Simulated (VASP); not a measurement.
# H4C19 in VASP: relaxation of the atoms with PBE+D3(BJ)

Aim: the relaxation of the atoms of H4C19 with PBE+D3(BJ).

Everything below comes from runs of VASP 6.6.1. Logs are shortened: lines on timing, memory, paths and dates and some standing lists are left out, and cuts for length are marked.

## 1. The cell of the first run

The cell holds a slab with vacuum, 23 atoms: a = 7.398 Å, b = 7.398 Å, c = 13.000 Å, α = 90.00°, β = 90.00°, γ = 120.00°.

## 2. Relaxation of the atoms, PBE+D3(BJ)

INCAR reads:

```
SYSTEM = H4C19
ALGO     = Normal         ! electronic algorithm
EDIFF    = 1E-6           ! SCF threshold, eV
EDIFFG   = -0.03          ! ionic threshold
ENCUT    = 520            ! plane-wave cutoff, eV
GGA      = PE             ! functional
IBRION   = 2              ! ionic algorithm
ISIF     = 2              ! what is computed and relaxed
ISMEAR   = 0              ! smearing method
IVDW     = 12             ! dispersion correction
LASPH    = .True.         ! aspherical terms in the spheres
LCHARG   = .False.        ! write CHGCAR
LREAL    = Auto         
LWAVE    = .False.        ! write WAVECAR
NELM     = 100            ! most SCF steps
NSW      = 80             ! ionic steps
PREC     = Accurate       ! precision mode
SIGMA    = 0.02           ! smearing width, eV
```

KPOINTS reads:

```
k-points
0
Gamma
  2 2 1
  0 0 0
```

POSCAR reads:

```
H4C19
1.0
    7.3980000000      0.0000000000      0.0000000000
   -3.6990000000      6.4068560000      0.0000000000
    0.0000000000      0.0000000000     13.0000000000
C H
19 4
Direct
    0.0000000000      0.0000000000      0.0769231000
    0.2222222000      0.1111111000      0.0769231000
    0.0000000000      0.3333333000      0.0769231000
    0.2222222000      0.4444444000      0.0769231000
    0.0000000000      0.6666667000      0.0769231000
    0.2222222000      0.7777778000      0.0769231000
    0.3333333000      0.0000000000      0.0769231000
    0.5555556000      0.1111111000      0.0769231000
    0.3333333000      0.3333333000      0.0769231000
    0.5555556000      0.4444444000      0.0769231000
    0.3333333000      0.6666667000      0.0769231000
    0.5555556000      0.7777778000      0.0769231000
    0.6666667000      0.0000000000      0.0769231000
    0.8888889000      0.1111111000      0.0769231000
    0.6666667000      0.3333333000      0.0769231000
    0.8888889000      0.4444444000      0.0769231000
    0.6666667000      0.6666667000      0.0769231000
    0.8888889000      0.7777778000      0.0769231000
    0.6689685000      0.6613417000      0.2446154000
    0.8255027000      0.7713404000      0.2169231000
    0.5582813000      0.7071150000      0.2169231000
    0.6216017000      0.5045019000      0.2169231000
    0.6689685000      0.6613417000      0.3284615000
```

Potentials or basis: VASP PAW PBE potentials, release 64 (C, H).

On the command line:

```sh
$ cat potpaw_PBE.64/C/POTCAR potpaw_PBE.64/H/POTCAR > POTCAR
$ mpirun -np 1 vasp_std > vasp.out
```

OUTCAR:

```text
SYSTEM = H4C19
   EDIFF = 1E-6
   EDIFFG = -0.03
   ENCUT = 520
   GGA = PE
   IBRION = 2
   ISIF = 2
   ISMEAR = 0
   IVDW = 12
   LASPH = .True.
   LREAL = Auto
   NELM = 100
   NSW = 80
   PREC = Accurate
 IVDW          = 12

 ion  position               nearest neighbor table
   1  0.000  0.000  0.077-   2 1.42  14 1.42  18 1.42
   2  0.222  0.111  0.077-   1 1.42   7 1.42   9 1.42
   3  0.000  0.333  0.077-   4 1.42  16 1.42  14 1.42
   4  0.222  0.444  0.077-   3 1.42   9 1.42  11 1.42
   5  0.000  0.667  0.077-   6 1.42  18 1.42  16 1.42
   6  0.222  0.778  0.077-   5 1.42  11 1.42   7 1.42
[... 10 lines left out ...]
  17  0.667  0.667  0.077-  18 1.42  12 1.42  10 1.42
  18  0.889  0.778  0.077-  17 1.42   5 1.42   1 1.42
  19  0.669  0.661  0.245-  23 1.09  20 1.09  22 1.09  21 1.09
  20  0.826  0.771  0.217-  19 1.09
  21  0.558  0.707  0.217-  19 1.09
  22  0.622  0.505  0.217-  19 1.09
  23  0.669  0.661  0.328-  19 1.09

  LATTYP: Found a hexagonal cell.
 ALAT       =     7.3980000000
 C/A-ratio  =     1.7572316842

  Lattice vectors:

 A1 = (   7.3980000000,   0.0000000000,   0.0000000000)
 A2 = (  -3.6990000000,   6.4068560000,   0.0000000000)
 A3 = (   0.0000000000,   0.0000000000,  13.0000000000)

Analysis of symmetry for initial positions (statically):
=====================================================================
 Subroutine PRICEL returns:
 Original cell was already a primitive cell.

 Routine SETGRP: Setting up the symmetry group for a
 hexagonal supercell.

 Subroutine GETGRP returns: Found  1 space group operations
 (whereof  1 operations were pure point group operations)
 out of a pool of 24 trial point group operations.

The static configuration has the point symmetry C_1 .

Analysis of symmetry for dynamics (positions and initial velocities):
=====================================================================
 Subroutine PRICEL returns:
 Original cell was already a primitive cell.

 Routine SETGRP: Setting up the symmetry group for a
 hexagonal supercell.

 Subroutine GETGRP returns: Found  1 space group operations
 (whereof  1 operations were pure point group operations)
 out of a pool of 24 trial point group operations.

The dynamic configuration has the point symmetry C_1 .

 Subroutine INISYM returns: Found  1 space group operations
 (whereof  1 operations are pure point group operations),
 and found     1 'primitive' translations

----------------------------------------------------------------------------------------

                                     Primitive cell

  volume of cell :     616.1730

  direct lattice vectors                    reciprocal lattice vectors
     7.398000000  0.000000000  0.000000000     0.135171668  0.078041398  0.000000000
    -3.699000000  6.406856000  0.000000000     0.000000000  0.156082796  0.000000000
     0.000000000  0.000000000 13.000000000     0.000000000  0.000000000  0.076923077

  length of vectors
     7.398000000  7.398000054 13.000000000     0.156082797  0.156082796  0.076923077

  position of ions in fractional coordinates (direct lattice)
     0.000000000  0.000000000  0.076923100
     0.222222200  0.111111100  0.076923100
     1.000000000  0.333333300  0.076923100
     0.222222200  0.444444400  0.076923100
     1.000000000  0.666666700  0.076923100
     0.222222200  0.777777800  0.076923100
[... 15 lines left out ...]
     0.621601700  0.504501900  0.216923100
     0.668968500  0.661341700  0.328461500

  ion indices of the primitive-cell ions
   primitive index   ion index
                 1           1
                 2           2
                 3           3
                 4           4
                 5           5
                 6           6
[... 15 lines left out ...]
                22          22
                23          23

----------------------------------------------------------------------------------------

 KPOINTS: k-points

Automatic generation of k-mesh.
 Grid dimensions read from file:
 generate k-points for:    2    2    1

 Generating k-lattice:

  Cartesian coordinates                     Fractional coordinates (reciprocal lattice)
     0.067585834  0.039020699  0.000000000     0.500000000 -0.000000000  0.000000000
     0.000000000  0.078041398  0.000000000     0.000000000  0.500000000  0.000000000
     0.000000000  0.000000000  0.076923077     0.000000000  0.000000000  1.000000000

  Length of vectors
     0.078041399  0.078041398  0.076923077

  Shift w.r.t. Gamma in fractional coordinates (k-lattice)
     0.000000000  0.000000000  0.000000000

 Subroutine IBZKPT returns following result:
 ===========================================

 Found      4 irreducible k-points:

 Following reciprocal coordinates:
            Coordinates               Weight
  0.000000  0.000000  0.000000      1.000000
  0.500000  0.000000  0.000000      1.000000
  0.000000  0.500000  0.000000      1.000000
  0.500000  0.500000  0.000000      1.000000
   k-points           NKPTS =      4   k-points in BZ     NKDIM =      4   number of bands    NBANDS=     52
   number of dos      NEDOS =    301   number of ions     NIONS =     23
   total plane-waves  NPLWV = 307328
   dimension x,y,z NGX =    56 NGY =   56 NGZ =   98
   dimension x,y,z NGXF=   112 NGYF=  112 NGZF=  196
   ions per type =              19   4
   NGX,Y,Z   is equivalent  to a cutoff of  12.58, 12.58, 12.53 a.u.
   NGXF,Y,Z  is equivalent  to a cutoff of  25.17, 25.17, 25.06 a.u.
 SYSTEM =  H4C19
   PREC   = accura    normal or accurate (medium, high low for compatibility)
   ISTART =      0    job   : 0-new  1-cont  2-samecut
   ICHARG =      2    charge: 1-file 2-atom 10-const
   ISPIN  =      1    spin polarized calculation?
   LNONCOLLINEAR =      F non collinear calculations
   LSORBIT =      F    spin-orbit coupling
   LASPH  =      T    aspherical Exc in radial PAW
   ENCUT  =  520.0 eV  38.22 Ry    6.18 a.u.  13.76 13.76 24.17*2*pi/ulx,y,z
   NELM   =    100;   NELMIN=  2; NELMDL= -5     # of ELM steps
   EDIFF  = 0.1E-05   stopping-criterion for ELM
   LREAL  =      T    real-space projection
   EDIFFG = -.3E-01   stopping-criterion for IOM
   NSW    =     80    number of steps for IOM
   IBRION =      2    ionic relax: 0-MD 1-quasi-New 2-CG
   NFREE  =      1    steps in history (QN), initial steepest desc. (CG)
   ISIF   =      2    stress and relaxation
   ISYM   =      2    0-nonsym 1-usesym 2-fastsym
   POTIM  = 0.5000    time-step for ionic-motion
   TEBEG  =    0.0;   TEEND  =   0.0 temperature during run
   PSTRESS=    0.0 pullay stress
   NELECT =      80.0000    total number of electrons
   NUPDOWN=      -1.0000    fix difference up-down
   EMIN   =  10.00;   EMAX   =-10.00  energy-range for DOS
   EFERMI =   0.00;   METHOD = LEGACY
   ISMEAR =     0;   SIGMA  =   0.02  broadening in eV -4-tet -1-fermi 0-gaus
   EFERMI_NEDOS =   21; number of points for ismear=-14 and -15
   IALGO  =     38    algorithm
   IMIX   =      4    mixing-type and parameters
     AMIX     =   0.40;   BMIX     =  1.00
     AMIX_MAG =   1.60;   BMIX_MAG =  1.00
  volume/ion in A,a.u.               =      26.79       180.79
  Fermi-wavevector in a.u.,A,eV,Ry     =   0.828967  1.566521  9.349739  0.687186
  Thomas-Fermi vector in A             =   1.941434
   LORBIT       =      0    0 simple, 1 ext, 2 COOP (PROOUT), +10 PAW based schemes
   GGA     = PE    functional components
   LHFCALC =     F    Hartree Fock is set to
   AEXX    =    0.0000 exact exchange contribution
   IVDW    =    12    specifies the selected vdW correction
   LEPSILON=     F    determine dielectric tensor
   LRPA    =     F    only Hartree local field effects (RPA)
 conjugate gradient relaxation of ions
 non-spin polarized calculation
 Gauss-broadening in eV      SIGMA  =   0.02
  energy-cutoff  :      520.00
  volume of cell :      616.17
 maximum number of plane-waves:     16651
 NGX is ok and might be reduce to    56

--------------------------------------- Ionic step        1  -------------------------------------------

 number of electron      80.0000002 magnetization

 Free energy of the ion-electron system (eV)
  ---------------------------------------------------
  ext. energy  EPLUGINS =         0.00000000
  ---------------------------------------------------
  free energy    TOTEN  =      -187.13017324 eV

  energy without entropy =     -187.12102631  energy(sigma->0) =     -187.12559977

------------------------ aborting loop because EDIFF is reached ----------------------------------------

 Edisp (eV)   -1.93267

 E8    (eV) :    -0.5851

  FORCE on cell =-STRESS in cart. coord.  units (eV):
  Direction    XX          YY          ZZ          XY          YZ          ZX
  --------------------------------------------------------------------------------------
  -------------------------------------------------------------------------------------
  Total       1.32036     0.39684    15.53892    -0.26036    -0.09872     0.05400
  in kB       3.43321     1.03188    40.40442    -0.67699    -0.25669     0.14041
  external pressure =       14.96 kB  Pullay stress =        0.00 kB
[... 160 lines left out ...]
  FREE ENERGIE OF THE ION-ELECTRON SYSTEM (eV)
  ---------------------------------------------------
  free  energy   TOTEN  =      -189.6446038199 eV

  energy  without entropy=     -189.6395321259  energy(sigma->0) =     -189.64206797

[... ionic steps 4 to 76 ...]

--------------------------------------- Ionic step       77  -------------------------------------------

 number of electron      80.0000001 magnetization

------------------------ aborting loop because EDIFF is reached ----------------------------------------

 Edisp (eV)   -1.79558

 E8    (eV) :    -0.5435
[... 111 lines left out ...]
  energy  without entropy=     -191.4241560751  energy(sigma->0) =     -191.42415608

--------------------------------------- Ionic step       79  -------------------------------------------

 number of electron      80.0000001 magnetization

 Free energy of the ion-electron system (eV)
  ---------------------------------------------------
  ext. energy  EPLUGINS =         0.00000000
  ---------------------------------------------------
  free energy    TOTEN  =      -189.62926808 eV

  energy without entropy =     -189.62926808  energy(sigma->0) =     -189.62926808

 E-fermi :  -1.7323     XC(G=0):  -3.9487

 val. band max:       -1.8383805046   @ k =   0.0000   0.0000   0.0000
 cond. band min:      -1.6253725010   @ k =   0.0000   0.0000   0.0000
 fundamental gap:      0.2130080036
 Fermi energy:        -1.7323454400

 k-point     1 :       0.0000    0.0000    0.0000
  band No.  band energies     occupation
      1     -21.2544      2.00000
      2     -18.7535      2.00000
      3     -18.7526      2.00000
      4     -18.6400      2.00000
      5     -18.6364      2.00000
      6     -18.6185      2.00000
[... 44 lines left out ...]
     51       3.2813      0.00000
     52       4.2904      0.00000

 k-point     2 :       0.5000    0.0000    0.0000
  band No.  band energies     occupation
      1     -20.6017      2.00000
      2     -20.5990      2.00000
      3     -19.3514      2.00000
      4     -19.2638      2.00000
      5     -16.8599      2.00000
      6     -16.8584      2.00000
[... 44 lines left out ...]
     51       3.7196      0.00000
     52       4.0532      0.00000

 k-point     3 :       0.0000    0.5000    0.0000
  band No.  band energies     occupation
      1     -20.6009      2.00000
      2     -20.5998      2.00000
      3     -19.3510      2.00000
      4     -19.2641      2.00000
      5     -16.8594      2.00000
      6     -16.8580      2.00000
[... 44 lines left out ...]
     51       3.7222      0.00000
     52       4.0503      0.00000

 k-point     4 :       0.5000    0.5000    0.0000
  band No.  band energies     occupation
      1     -20.6016      2.00000
      2     -20.5991      2.00000
      3     -19.3520      2.00000
      4     -19.2632      2.00000
      5     -16.8603      2.00000
      6     -16.8591      2.00000
[... 98 lines left out ...]
  FREE ENERGIE OF THE ION-ELECTRON SYSTEM (eV)
  ---------------------------------------------------
  free  energy   TOTEN  =      -191.4242826648 eV

  energy  without entropy=     -191.4242826648  energy(sigma->0) =     -191.42428266

 reached required accuracy - stopping structural energy minimisation
```

It took 1.6 h on 1 thread of Intel Xeon 6975P-C (Granite Rapids), shared host; peak memory 0.73 GiB.

Results:

```yaml
Free_energy: -191.4243 eV
Energy_gained_by_relaxing: 102.7 meV/atom
Ionic_steps: 79
Largest_force_after_relaxing: 0.028 eV/Å
Band_gap_on_the_k_mesh: 0.21 eV
Dispersion_energy_per_atom: -0.078 eV
```

Forces in eV/Å, atoms in the order of the input:
```
C   -0.004 -0.002 -0.010
C    0.010 -0.017 -0.009
C   -0.007  0.006  0.008
C    0.016 -0.007  0.006
C   -0.018  0.016 -0.015
C   -0.003 -0.017 -0.015
C   -0.020  0.005  0.009
C    0.000  0.011 -0.006
C   -0.003  0.010 -0.002
C    0.007  0.022  0.002
C   -0.003  0.008  0.002
C    0.012  0.018  0.003
C   -0.003 -0.003 -0.013
C    0.013 -0.018 -0.014
C    0.004 -0.007 -0.004
C   -0.012 -0.009 -0.006
C    0.004  0.000  0.015
C    0.008 -0.014 -0.005
C   -0.004 -0.003  0.023
H   -0.009 -0.003  0.010
H    0.010 -0.005  0.004
H   -0.003  0.007  0.007
H    0.004  0.001  0.009
```

The path:
| step | energy change (eV) | largest force (eV/Å) | pressure (GPa) |
| --- | --- | --- | --- |
| 1 | 0.0000 | 3.6676 | 1.50 |
| 3 | -0.5818 | 4.9945 | 1.25 |
| 5 | -1.3333 | 1.0900 | 0.71 |
| 7 | -1.4756 | 0.9213 | 0.46 |
| 9 | -1.5842 | 0.7486 | 0.23 |
| 11 | -1.7161 | 0.6970 | 0.07 |
| 13 | -1.8380 | 0.7922 | 0.03 |
| 15 | -1.9007 | 0.6666 | 0.06 |
| 17 | -1.9780 | 0.8514 | 0.14 |
| 19 | -2.0455 | 0.8118 | 0.21 |
| 21 | -2.1589 | 1.1499 | 0.25 |
| 23 | -2.2748 | 0.5472 | 0.18 |
| 25 | -2.3014 | 0.3454 | 0.20 |
| 27 | -2.3096 | 0.3206 | 0.22 |
| 29 | -2.3143 | 0.1587 | 0.23 |
| 31 | -2.3189 | 0.2030 | 0.25 |
| 33 | -2.3220 | 0.1311 | 0.25 |
| 35 | -2.3247 | 0.1230 | 0.22 |
| 37 | -2.3272 | 0.1059 | 0.20 |
| 39 | -2.3302 | 0.1378 | 0.19 |
| 41 | -2.3338 | 0.1753 | 0.20 |
| 43 | -2.3370 | 0.1751 | 0.21 |
| 45 | -2.3392 | 0.1273 | 0.20 |
| 47 | -2.3405 | 0.1296 | 0.20 |
| 49 | -2.3425 | 0.1677 | 0.19 |
| 51 | -2.3452 | 0.1590 | 0.18 |
| 53 | -2.3463 | 0.1696 | 0.18 |
| 55 | -2.3488 | 0.2940 | 0.17 |
| 57 | -2.3508 | 0.1714 | 0.17 |
| 59 | -2.3533 | 0.1761 | 0.18 |
| 61 | -2.3560 | 0.1283 | 0.19 |
| 63 | -2.3580 | 0.1304 | 0.19 |
| 65 | -2.3590 | 0.0883 | 0.18 |
| 67 | -2.3600 | 0.0770 | 0.18 |
| 69 | -2.3602 | 0.0425 | 0.18 |
| 71 | -2.3604 | 0.0702 | 0.18 |
| 73 | -2.3606 | 0.0554 | 0.18 |
| 75 | -2.3610 | 0.0416 | 0.18 |
| 77 | -2.3612 | 0.0475 | 0.18 |
| 79 | -2.3614 | 0.0282 | 0.17 |

Final structure:
```yaml
crystal:
  lattice:
    - [7.39800, 0.00000, 0.00000]
    - [-3.69900, 6.40686, 0.00000]
    - [0.00000, 0.00000, 13.00000]
  atoms:
    - { symbol: C, position: [0.00076, 0.99985, 0.05798] }
    - { symbol: C, position: [0.22132, 0.11017, 0.05820] }
    - { symbol: C, position: [0.99864, 0.33285, 0.05831] }
    - { symbol: C, position: [0.22349, 0.44532, 0.05798] }
    - { symbol: C, position: [0.00050, 0.66839, 0.05799] }
    - { symbol: C, position: [0.22176, 0.77905, 0.05824] }
    - { symbol: C, position: [0.33202, 0.99956, 0.05814] }
    - { symbol: C, position: [0.55688, 0.11193, 0.05813] }
    - { symbol: C, position: [0.33379, 0.33503, 0.05776] }
    - { symbol: C, position: [0.55500, 0.44557, 0.05699] }
    - { symbol: C, position: [0.33413, 0.66651, 0.05777] }
    - { symbol: C, position: [0.55461, 0.77666, 0.05710] }
    - { symbol: C, position: [0.66708, 0.00159, 0.05798] }
    - { symbol: C, position: [0.88832, 0.11232, 0.05822] }
    - { symbol: C, position: [0.66751, 0.33322, 0.05780] }
    - { symbol: C, position: [0.88809, 0.44353, 0.05811] }
    - { symbol: C, position: [0.66523, 0.66609, 0.05642] }
    - { symbol: C, position: [0.89011, 0.77862, 0.05728] }
    - { symbol: C, position: [0.66883, 0.65991, 0.31373] }
    - { symbol: H, position: [0.82222, 0.77816, 0.28483] }
    - { symbol: H, position: [0.54944, 0.69347, 0.28491] }
    - { symbol: H, position: [0.63423, 0.50556, 0.28661] }
    - { symbol: H, position: [0.66934, 0.66227, 0.39799] }
```

Levels at points of the mesh, in eV from the valence-band top:
| k point | band 37 | band 38 | band 39 | band 40 | band 41 | band 42 | band 43 | band 44 |
| --- | --- | --- | --- | --- | --- | --- | --- | --- |
| (0.00, 0.00, 0.00) | -2.94 | -2.93 | 0.00 | 0.00 | 0.21 | 0.21 | 3.16 | 4.13 |
| (0.50, 0.00, 0.00) | -2.56 | -2.53 | -2.52 | -2.25 | 1.78 | 2.59 | 2.59 | 2.65 |
| (0.00, 0.50, 0.00) | -2.57 | -2.52 | -2.52 | -2.25 | 1.78 | 2.59 | 2.59 | 2.66 |
| (0.50, 0.50, 0.00) | -2.57 | -2.52 | -2.52 | -2.25 | 1.78 | 2.59 | 2.59 | 2.66 |

Caveat: the k points lie up to 0.49 Å⁻¹ apart; there is no dipole correction, which matters where the two faces differ.
